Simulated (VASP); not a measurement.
Input of a VASP 6.6.1 run:

The input INCAR:

```
PREC = Accurate
ENCUT = 600
EDIFF = 1E-6
ISMEAR = 0
SIGMA = 0.1
LREAL = False
LASPH = True
NELM = 120
ALGO = Normal
ISIF = 2
LWAVE = False
LCHARG = False
GGA = PS
IVDW = 12
NBANDS = 9
GGA_COMPAT = False
```

KPOINTS

```
regular mesh
0
Gamma
  18 18 10
```

Contents of POSCAR:

```
Mg
1.0
    2.4979064354      0.0000000000      0.0000000000
   -1.2489532177      2.1632504293      0.0000000000
    0.0000000000      0.0000000000      4.0468877546
Mg
2
Direct
    0.3333333333      0.6666666667      0.2500000000
    0.6666666667      0.3333333333      0.7500000000
```

Potentials or basis: VASP PAW PBE potentials, release 64 (Mg).

The run is started by

```bash
$ cat potpaw_PBE.64/Mg/POTCAR > POTCAR
$ mpirun -np 1 vasp_std > vasp.out
```

(1) What does it give for the band gap on the k mesh?

(2) Estimate the dispersion energy per atom.

(3) Estimate the pressure.

Results:

(1) zero (bands 2 and 3 overlap by 2.22 eV).

(2) -0.558 eV.

(3) 103.1 GPa.

Caveat: the cell stands under pressure; the PAW data sets were made with another functional, which shifts forces and pressure a little.

Cost: the PBEsol+D3(BJ) single point behind this (2 atoms in its input) took 41 s (wall time) on one MPI rank of Intel Xeon 8481C. The host was shared with other jobs, which can slow a run.
